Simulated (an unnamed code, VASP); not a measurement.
One calculation of LiNbO3, two programs

File INCAR:

```
SYSTEM = LiNbO3
  PREC = Accurate
  ENCUT = 520
  EDIFF = 1E-6
  ISMEAR = 0
  SIGMA = 0.05
  LREAL = .False.
  LASPH = .True.
  NELM = 100
  ALGO = Normal
  ISIF = 2
  LWAVE = .False.
  LCHARG = .False.
  GGA = PE
  NBANDS = 45
```

KPOINTS

```
Automatic mesh
0
Gamma
  6 6 6
  0 0 0
```

POSCAR

```
LiNbO3
1.0
    2.7199721013      1.5703766249      4.5925822273
   -2.7199721013      1.5703766249      4.5925822273
    0.0000000000     -3.1407532497      4.5925822273
Li Nb O
2 2 6
Direct
    0.2815913687      0.2815913687      0.2815913687
    0.7815913687      0.7815913687      0.7815913687
    0.0004900497      0.0004900497      0.0004900497
    0.5004900497      0.5004900497      0.5004900497
    0.1104619503      0.3580262714      0.7211003599
    0.7211003599      0.1104619503      0.3580262714
    0.3580262714      0.7211003599      0.1104619503
    0.2211003599      0.8580262714      0.6104619503
    0.8580262714      0.6104619503      0.2211003599
    0.6104619503      0.2211003599      0.8580262714
```

Input for the unnamed code:

```yaml
crystal:
  lattice:
    - [2.7199721013, 1.5703766249, 4.5925822273]
    - [-2.7199721013, 1.5703766249, 4.5925822273]
    - [0.0, -3.1407532497, 4.5925822273]
  atoms:
    - { symbol: Li, position: [0.2815913687, 0.2815913687, 0.2815913687] }
    - { symbol: Li, position: [0.7815913687, 0.7815913687, 0.7815913687] }
    - { symbol: Nb, position: [0.0004900497, 0.0004900497, 0.0004900497] }
    - { symbol: Nb, position: [0.5004900497, 0.5004900497, 0.5004900497] }
    - { symbol: O, position: [0.1104619503, 0.3580262714, 0.7211003599] }
    - { symbol: O, position: [0.7211003599, 0.1104619503, 0.3580262714] }
    - { symbol: O, position: [0.3580262714, 0.7211003599, 0.1104619503] }
    - { symbol: O, position: [0.2211003599, 0.8580262714, 0.6104619503] }
    - { symbol: O, position: [0.8580262714, 0.6104619503, 0.2211003599] }
    - { symbol: O, position: [0.6104619503, 0.2211003599, 0.8580262714] }
basis:
  ecutwfc: 520.0
kpoints:
  mp_grid: { grid: [6, 6, 6] }
hamiltonian:
  xc: pbe
  pseudopotentials: { kind: paw, paw: { folder: soft_1 } }
scf:
  occupations: { method: gaussian, width: 0.05 }
output:
  forces: true
  stress: true
  eigenvalues: true
```

Alike in both runs: task single point; functional PBE; k mesh 6 × 6 × 6; occupations gaussian, width 0.05 eV; no spin polarisation.

|  | VASP | unnamed code |
| --- | --- | --- |
| version | VASP 6.6.1 | unnamed code |
| potentials or method | VASP PAW PBE potentials, release 64 (Li_sv, Nb_sv, O) | scalar-relativistic, plane waves, PAW |
| plane-wave cutoff (eV) | 520 | 520 |
| valence electrons in the cell | 68 | 68 |

```tsv
	VASP	unnamed code	unnamed code less VASP
gap on the k mesh at the Fermi level (eV)	3.11	3.13	+0.013
least direct gap on the mesh (eV)	3.20	3.21	+0.011
rms of the force components (eV/Å)	0.504	0.506	+0.0013
```

Atom by atom the forces differ by 0.007 eV/Å (rms over components).

Noted on VASP's run: the cutoff is under 1.25 times that of the potentials, so the pressure is a little rough.

How long it took:

|  | unnamed code | VASP |
| --- | --- | --- |
| wall time | 5.6 s | not given |
| run on | 4 threads | 1 core |
| processor | Arm Neoverse V1 | Intel Xeon 6975P-C (Granite Rapids) |
| launch command | `dft run input.yaml --threads 4 --pin off --max-ram 8192MiB --backend cpu --events-out ev --progress --plain --runs-dir out` | `mpirun -np 1 vasp_std > vasp.out` |

Each time is that of a single run on a shared host, so it is rough. A run may also have computed things that aren't shown. The unnamed code was a development build. These times show the scale of the cost.
